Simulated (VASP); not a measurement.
# Si15GeC16 in VASP: settings compared

Si15GeC16 is run at these levels: LDA, PBE; tasks: single point.

Everything below comes from runs of VASP 6.6.1. Logs are shortened: lines on timing, memory, paths and dates and some standing lists are left out, and cuts for length are marked.

## 1. The cell of the first run

The cell holds a repeated cell, 64 atoms: a = 8.714 Å, b = 8.714 Å, c = 8.714 Å, α = 90.00°, β = 90.00°, γ = 90.00°.

## 2. Single point, LDA

INCAR

```
PREC = Accurate
ENCUT = 520
EDIFF = 1E-6
ISMEAR = -1
SIGMA = 0.05
LREAL = Auto
LASPH = True
NELM = 120
ALGO = Normal
ISIF = 2
LWAVE = False
LCHARG = False
ISYM = 0
NBANDS = 176
GGA_COMPAT = False
```

KPOINTS

```
Automatic mesh
0
Gamma
  1 1 1
  0.25 0.25 0.25
```

POSCAR

```
Si15GeC16
1.0
    8.7137060000      0.0000000000      0.0000000000
    0.0000000000      8.7137060000      0.0000000000
    0.0000000000      0.0000000000      8.7137060000
Si Ge C
30 2 32
Direct
    0.0007400000      0.9998990000      0.9994690000
    0.0007230000      0.9999180000      0.4994580000
    0.0007190000      0.4999080000      0.9994980000
    0.5007570000      0.9999050000      0.9994980000
    0.5007400000      0.9999300000      0.4994720000
    0.5007310000      0.4999080000      0.9994660000
    0.2506700000      0.2495890000      0.9994040000
    0.2507290000      0.2475780000      0.4992720000
    0.2507150000      0.7501420000      0.9995000000
    0.2507580000      0.7522600000      0.4993670000
    0.7506850000      0.2495990000      0.9994090000
    0.7507260000      0.2475840000      0.4992540000
    0.7507050000      0.7501520000      0.9994720000
    0.7507450000      0.7522600000      0.4993690000
    0.2506900000      0.9998280000      0.2491650000
    0.2507190000      0.9999020000      0.7497150000
    0.2507290000      0.4997100000      0.2471320000
    0.2507590000      0.4998140000      0.7518070000
    0.7506850000      0.9998470000      0.2491610000
    0.7507190000      0.9999190000      0.7497020000
    0.7507290000      0.4997110000      0.2471340000
    0.7507480000      0.4998180000      0.7518150000
    0.0009470000      0.2486140000      0.2481800000
    0.0002350000      0.2485780000      0.7506820000
    0.0002590000      0.7511320000      0.2481290000
    0.0011180000      0.7512390000      0.7507880000
    0.5009740000      0.2486200000      0.2481800000
    0.5002590000      0.2485680000      0.7506790000
    0.5002540000      0.7511300000      0.2481490000
    0.5011420000      0.7512470000      0.7507820000
    0.0009400000      0.5001220000      0.4996470000
    0.5009670000      0.5001020000      0.4996580000
    0.1260780000      0.1244380000      0.1240170000
    0.1253600000      0.1245630000      0.6248740000
    0.1253530000      0.6253010000      0.1241310000
    0.1307050000      0.6297970000      0.6293560000
    0.6260870000      0.1244530000      0.1240230000
    0.6253640000      0.1245720000      0.6248700000
    0.6253610000      0.6253090000      0.1241190000
    0.6307090000      0.6298190000      0.6293580000
    0.3765080000      0.3748810000      0.1240300000
    0.3713760000      0.3706280000      0.6287720000
    0.3758010000      0.8757320000      0.1240370000
    0.3765600000      0.8757100000      0.6248580000
    0.8764990000      0.3748720000      0.1240540000
    0.8713500000      0.3706270000      0.6287760000
    0.8757970000      0.8757550000      0.1240070000
    0.8765580000      0.8756930000      0.6248600000
    0.3765140000      0.1244830000      0.3744480000
    0.3758060000      0.1244450000      0.8753330000
    0.3713550000      0.6292310000      0.3701720000
    0.3765590000      0.6253160000      0.8752410000
    0.8764880000      0.1244770000      0.3744410000
    0.8758000000      0.1244500000      0.8753070000
    0.8713640000      0.6292420000      0.3701680000
    0.8765530000      0.6253000000      0.8752580000
    0.1300830000      0.3706100000      0.3701650000
    0.1252960000      0.3748950000      0.8751930000
    0.1253050000      0.8756260000      0.3744580000
    0.1260980000      0.8758020000      0.8753800000
    0.6300860000      0.3706130000      0.3701650000
    0.6253030000      0.3748970000      0.8751850000
    0.6253010000      0.8756380000      0.3744630000
    0.6260970000      0.8758110000      0.8753700000
```

Potentials or basis: VASP PAW LDA potentials, release 64 (Si, Ge_d, C).

Command:

```console
> cat potpaw_LDA.64/Si/POTCAR potpaw_LDA.64/Ge_d/POTCAR potpaw_LDA.64/C/POTCAR > POTCAR
> mpirun -np 1 vasp_std > vasp.out
```

OUTCAR:

```text
PREC = Accurate
   ENCUT = 520
   EDIFF = 1E-6
   ISMEAR = -1
   LREAL = Auto
   LASPH = True
   NELM = 120
   ISIF = 2
   ISYM = 0

 ion  position               nearest neighbor table
   1  0.001  1.000  0.999-  60 1.88  47 1.88  54 1.88  33 1.88  26 3.06  23 3.06  25 3.06  24 3.07
                             7 3.08  15 3.08   9 3.08  16 3.08  19 3.08  11 3.08  13 3.08  20 3.08
   2  0.001  1.000  0.499-  48 1.88  53 1.88  59 1.88  34 1.89  14 3.07  12 3.07   8 3.07  10 3.07
                            24 3.08  23 3.08  26 3.08  25 3.08  20 3.08  16 3.08  15 3.08  19 3.08
   3  0.001  0.500  0.999-  56 1.88  45 1.88  58 1.88  35 1.88  21 3.07  17 3.07  22 3.07  18 3.07
                            25 3.08  23 3.08  26 3.08  24 3.08   9 3.08  13 3.08   7 3.08  11 3.08
   4  0.501  1.000  0.999-  64 1.88  50 1.88  43 1.88  37 1.88  30 3.06  27 3.06  29 3.06  28 3.07
                            19 3.08  11 3.08  13 3.08  15 3.08  20 3.08   7 3.08   9 3.08  16 3.08
   5  0.501  1.000  0.499-  44 1.88  49 1.88  63 1.88  38 1.88  12 3.07  10 3.07   8 3.07  14 3.07
                            28 3.08  27 3.08  30 3.08  29 3.08  20 3.08  19 3.08  16 3.08  15 3.08
   6  0.501  0.500  0.999-  52 1.88  41 1.88  62 1.88  39 1.88  18 3.07  21 3.07  17 3.07  22 3.07
                            29 3.08  27 3.08  30 3.08  28 3.08  13 3.08   9 3.08  11 3.08   7 3.08
   7  0.251  0.250  0.999-  50 1.88  33 1.88  58 1.89  41 1.89  18 3.07  17 3.07  28 3.07  23 3.07
                            27 3.08  24 3.08  16 3.08  15 3.08   1 3.08   4 3.08   3 3.08   6 3.08
   8  0.251  0.248  0.499-  57 1.88  42 1.88  49 1.88  34 1.88   5 3.07   2 3.07  15 3.07  16 3.07
                            23 3.09  28 3.09  27 3.09  24 3.09  17 3.11  18 3.11
   9  0.251  0.750  0.999-  60 1.88  35 1.89  52 1.89  43 1.89  18 3.07  17 3.07  29 3.07  26 3.07
[... 75 lines left out ...]
  63  0.625  0.876  0.374-  14 1.88   5 1.88  19 1.89  29 1.89
  64  0.626  0.876  0.875-   4 1.88  30 1.88  13 1.88  20 1.88

IMPORTANT INFORMATION: All symmetrisations will be switched off!
NOSYMM: (Re-)initialisation of all symmetry stuff for point group C_1.

----------------------------------------------------------------------------------------

                                     Primitive cell

  volume of cell :     661.6201

  direct lattice vectors                    reciprocal lattice vectors
     8.713706000  0.000000000  0.000000000     0.114761733  0.000000000  0.000000000
     0.000000000  8.713706000  0.000000000     0.000000000  0.114761733  0.000000000
     0.000000000  0.000000000  8.713706000     0.000000000  0.000000000  0.114761733

  length of vectors
     8.713706000  8.713706000  8.713706000     0.114761733  0.114761733  0.114761733

  position of ions in fractional coordinates (direct lattice)
     0.000740000  0.999899000  0.999469000
     0.000723000  0.999918000  0.499458000
     0.000719000  0.499908000  0.999498000
     0.500757000  0.999905000  0.999498000
     0.500740000  0.999930000  0.499472000
     0.500731000  0.499908000  0.999466000
[... 56 lines left out ...]
     0.625301000  0.875638000  0.374463000
     0.626097000  0.875811000  0.875370000

  ion indices of the primitive-cell ions
   primitive index   ion index
                 1           1
                 2           2
                 3           3
                 4           4
                 5           5
                 6           6
[... 56 lines left out ...]
                63          63
                64          64

----------------------------------------------------------------------------------------

 KPOINTS: Automatic mesh

Automatic generation of k-mesh.
 Grid dimensions read from file:
 generate k-points for:    1    1    1

 Generating k-lattice:

  Cartesian coordinates                     Fractional coordinates (reciprocal lattice)
     0.114761733  0.000000000  0.000000000     1.000000000  0.000000000  0.000000000
     0.000000000  0.114761733  0.000000000     0.000000000  1.000000000  0.000000000
     0.000000000  0.000000000  0.114761733     0.000000000  0.000000000  1.000000000

  Length of vectors
     0.114761733  0.114761733  0.114761733

  Shift w.r.t. Gamma in fractional coordinates (k-lattice)
     0.250000000  0.250000000  0.250000000

 Subroutine IBZKPT returns following result:
 ===========================================

 Found      4 irreducible k-points:

 Following reciprocal coordinates:
            Coordinates               Weight
  0.250000  0.250000  0.250000      2.000000
 -0.250000  0.250000  0.250000      2.000000
 -0.250000 -0.250000  0.250000      2.000000
  0.250000 -0.250000  0.250000      2.000000
   k-points           NKPTS =      4   k-points in BZ     NKDIM =      4   number of bands    NBANDS=    176
   number of dos      NEDOS =    301   number of ions     NIONS =     64
   total plane-waves  NPLWV = 343000
   dimension x,y,z NGX =    70 NGY =   70 NGZ =   70
   dimension x,y,z NGXF=   140 NGYF=  140 NGZF=  140
   ions per type =              30   2  32
   NGX,Y,Z   is equivalent  to a cutoff of  13.36, 13.36, 13.36 a.u.
   NGXF,Y,Z  is equivalent  to a cutoff of  26.71, 26.71, 26.71 a.u.
 SYSTEM =  unknown system
   PREC   = accura    normal or accurate (medium, high low for compatibility)
   ISTART =      0    job   : 0-new  1-cont  2-samecut
   ICHARG =      2    charge: 1-file 2-atom 10-const
   ISPIN  =      1    spin polarized calculation?
   LNONCOLLINEAR =      F non collinear calculations
   LSORBIT =      F    spin-orbit coupling
   LASPH  =      T    aspherical Exc in radial PAW
   ENCUT  =  520.0 eV  38.22 Ry    6.18 a.u.  16.20 16.20 16.20*2*pi/ulx,y,z
   NELM   =    120;   NELMIN=  2; NELMDL= -5     # of ELM steps
   EDIFF  = 0.1E-05   stopping-criterion for ELM
   LREAL  =      T    real-space projection
   EDIFFG = 0.1E-04   stopping-criterion for IOM
   NSW    =      0    number of steps for IOM
   IBRION =     -1    ionic relax: 0-MD 1-quasi-New 2-CG
   NFREE  =      0    steps in history (QN), initial steepest desc. (CG)
   ISIF   =      2    stress and relaxation
   ISYM   =      0    0-nonsym 1-usesym 2-fastsym
   POTIM  = 0.5000    time-step for ionic-motion
   TEBEG  =    0.0;   TEEND  =   0.0 temperature during run
   PSTRESS=    0.0 pullay stress
   NELECT =     276.0000    total number of electrons
   NUPDOWN=      -1.0000    fix difference up-down
   EMIN   =  10.00;   EMAX   =-10.00  energy-range for DOS
   EFERMI =   0.00;   METHOD = LEGACY
   ISMEAR =    -1;   SIGMA  =   0.05  broadening in eV -4-tet -1-fermi 0-gaus
   EFERMI_NEDOS =   21; number of points for ismear=-14 and -15
   IALGO  =     38    algorithm
   IMIX   =      4    mixing-type and parameters
     AMIX     =   0.40;   BMIX     =  1.00
     AMIX_MAG =   1.60;   BMIX_MAG =  1.00
  volume/ion in A,a.u.               =      10.34        69.76
  Fermi-wavevector in a.u.,A,eV,Ry     =   1.223230  2.311570 20.358299  1.496293
  Thomas-Fermi vector in A             =   2.358349
   LORBIT       =      0    0 simple, 1 ext, 2 COOP (PROOUT), +10 PAW based schemes
   GGA     = CA    functional components
   LHFCALC =     F    Hartree Fock is set to
   AEXX    =    0.0000 exact exchange contribution
   IVDW    =     0    specifies the selected vdW correction
   LEPSILON=     F    determine dielectric tensor
   LRPA    =     F    only Hartree local field effects (RPA)
 non-spin polarized calculation
  energy-cutoff  :      520.00
  volume of cell :      661.62
 maximum number of plane-waves:     17779
 NGX is ok and might be reduce to    70

 number of electron     275.9999961 magnetization

 Free energy of the ion-electron system (eV)
  ---------------------------------------------------
  ext. energy  EPLUGINS =         0.00000000
  ---------------------------------------------------
  free energy    TOTEN  =      -528.27228254 eV

  energy without entropy =     -528.27228254  energy(sigma->0) =     -528.27228254

 E-fermi :   9.0945     XC(G=0): -11.6363

 val. band max:        7.8980153531   @ k =   0.2500  -0.2500   0.2500
 cond. band min:      10.2978548431   @ k =   0.2500   0.2500   0.2500
 fundamental gap:      2.3998394899
 Fermi energy:         9.0944953758

 k-point     1 :       0.2500    0.2500    0.2500
  band No.  band energies     occupation
      1     -15.7738      2.00000
      2     -15.7733      2.00000
      3     -15.7726      2.00000
      4     -15.7723      2.00000
      5     -15.7719      2.00000
      6     -15.7713      2.00000
[... 142 lines left out ...]
    149      12.3642      0.00000
    150      12.3801      0.00000

 k-point     2 :      -0.2500    0.2500    0.2500
  band No.  band energies     occupation
      1     -15.7738      2.00000
      2     -15.7733      2.00000
      3     -15.7726      2.00000
      4     -15.7723      2.00000
      5     -15.7719      2.00000
      6     -15.7713      2.00000
[... 142 lines left out ...]
    149      12.3604      0.00000
    150      12.3772      0.00000

 k-point     3 :      -0.2500   -0.2500    0.2500
  band No.  band energies     occupation
      1     -15.7738      2.00000
      2     -15.7733      2.00000
      3     -15.7726      2.00000
      4     -15.7723      2.00000
      5     -15.7719      2.00000
      6     -15.7713      2.00000
[... 142 lines left out ...]
    149      12.3630      0.00000
    150      12.3793      0.00000

 k-point     4 :       0.2500   -0.2500    0.2500
  band No.  band energies     occupation
      1     -15.7738      2.00000
      2     -15.7733      2.00000
      3     -15.7726      2.00000
      4     -15.7723      2.00000
      5     -15.7719      2.00000
      6     -15.7713      2.00000
[... 142 lines left out ...]
    149      12.3631      0.00000
    150      12.3793      0.00000
 [bands above 150 left out]

------------------------ aborting loop because EDIFF is reached ----------------------------------------

  FORCE on cell =-STRESS in cart. coord.  units (eV):
  Direction    XX          YY          ZZ          XY          YZ          ZX
  --------------------------------------------------------------------------------------
  -------------------------------------------------------------------------------------
  Total       -7.9874904     -8.0391927     -8.0625870     -0.4513769     -0.4330149     -0.4110354
  in kB      -19.3424830    -19.4676852    -19.5243367     -1.0930530     -1.0485877     -0.9953620
  external PRESSURE =     -19.4448350 kB  Pullay stress =       0.0000000 kB

 VOLUME and BASIS-vectors are now :
 -----------------------------------------------------------------------------
  energy-cutoff  :      520.00
  volume of cell :      661.62
      direct lattice vectors                 reciprocal lattice vectors
     8.713706000  0.000000000  0.000000000     0.114761733  0.000000000  0.000000000
     0.000000000  8.713706000  0.000000000     0.000000000  0.114761733  0.000000000
     0.000000000  0.000000000  8.713706000     0.000000000  0.000000000  0.114761733

 POSITION                                       TOTAL-FORCE (eV/Angst)
 -----------------------------------------------------------------------------------
      0.00645      8.71283      8.70908         0.031078      0.037693      0.037085
      0.00630      8.71299      4.35213         0.037839      0.033935      0.039837
      0.00627      4.35605      8.70933         0.037400      0.035058      0.031207
      4.36345      8.71288      8.70933         0.027471      0.035952      0.034458
      4.36330      8.71310      4.35225         0.034503      0.033381      0.037657
      4.36322      4.35605      8.70905         0.034957      0.036765      0.035681
[... 56 lines left out ...]
      5.44869      7.63005      3.26296        -0.034127     -0.033305     -0.037641
      5.45563      7.63156      7.62772        -0.037876     -0.035915     -0.041853
 -----------------------------------------------------------------------------------
    total drift:                               -0.016240     -0.007870      0.002636

  FREE ENERGIE OF THE ION-ELECTRON SYSTEM (eV)
  ---------------------------------------------------
  free  energy   TOTEN  =      -528.2722825431 eV

  energy  without entropy=     -528.2722825428  energy(sigma->0) =     -528.27228254
```

Wall time 19 min (1 thread of Oxide Virtual Turin-like, shared host); peak memory 0.63 GiB.

Results:

```yaml
Free_energy: -528.2723 eV
Pressure: -1.9 GPa
Largest_force: 0.123 eV/Å
Band_gap_on_the_k_mesh: 2.40 eV
```

Forces in eV/Å, atoms in the order of the input:
```
Si   0.031  0.038  0.037
Si   0.038  0.034  0.040
Si   0.037  0.035  0.031
Si   0.027  0.036  0.034
Si   0.035  0.033  0.038
Si   0.035  0.037  0.036
Si   0.039  0.036  0.038
Si   0.012  0.038  0.042
Si   0.037  0.034  0.029
Si   0.049  0.021  0.042
Si   0.037  0.035  0.035
Si   0.012  0.037  0.046
Si   0.039  0.034  0.033
Si   0.051  0.022  0.040
Si   0.036  0.041  0.037
Si   0.036  0.035  0.034
Si   0.012  0.042  0.038
Si   0.047  0.040  0.024
Si   0.036  0.036  0.036
Si   0.036  0.032  0.035
Si   0.011  0.045  0.038
Si   0.049  0.040  0.023
Si   0.056  0.025  0.026
Si   0.033  0.048  0.019
Si   0.029  0.021  0.047
Si   0.046  0.037  0.040
Si   0.048  0.027  0.024
Si   0.028  0.048  0.022
Si   0.031  0.018  0.045
Si   0.039  0.040  0.039
Ge   0.011  0.012  0.016
Ge   0.007  0.017  0.014
C   -0.043 -0.026 -0.029
C   -0.028 -0.035 -0.044
C   -0.029 -0.042 -0.036
C   -0.070 -0.069 -0.069
C   -0.041 -0.027 -0.030
C   -0.026 -0.035 -0.045
C   -0.030 -0.043 -0.035
C   -0.070 -0.073 -0.069
C   -0.047 -0.048 -0.030
C   -0.009 -0.008  0.008
C   -0.041 -0.040 -0.034
C   -0.041 -0.048 -0.035
C   -0.047 -0.046 -0.033
C   -0.006 -0.006  0.004
C   -0.042 -0.043 -0.031
C   -0.043 -0.044 -0.036
C   -0.045 -0.032 -0.048
C   -0.041 -0.029 -0.047
C   -0.004 -0.001 -0.002
C   -0.039 -0.036 -0.043
C   -0.041 -0.032 -0.046
C   -0.042 -0.028 -0.043
C   -0.008 -0.001 -0.004
C   -0.040 -0.035 -0.044
C    0.006 -0.016 -0.014
C   -0.035 -0.037 -0.035
C   -0.036 -0.032 -0.037
C   -0.039 -0.038 -0.042
C    0.008 -0.016 -0.015
C   -0.034 -0.039 -0.034
C   -0.034 -0.033 -0.038
C   -0.038 -0.036 -0.042
```

Stress tensor (GPa, compression positive):
```
-1.93 -0.11 -0.10
-0.11 -1.95 -0.10
-0.10 -0.10 -1.95
```

(Part 1 of 2 ends here.)
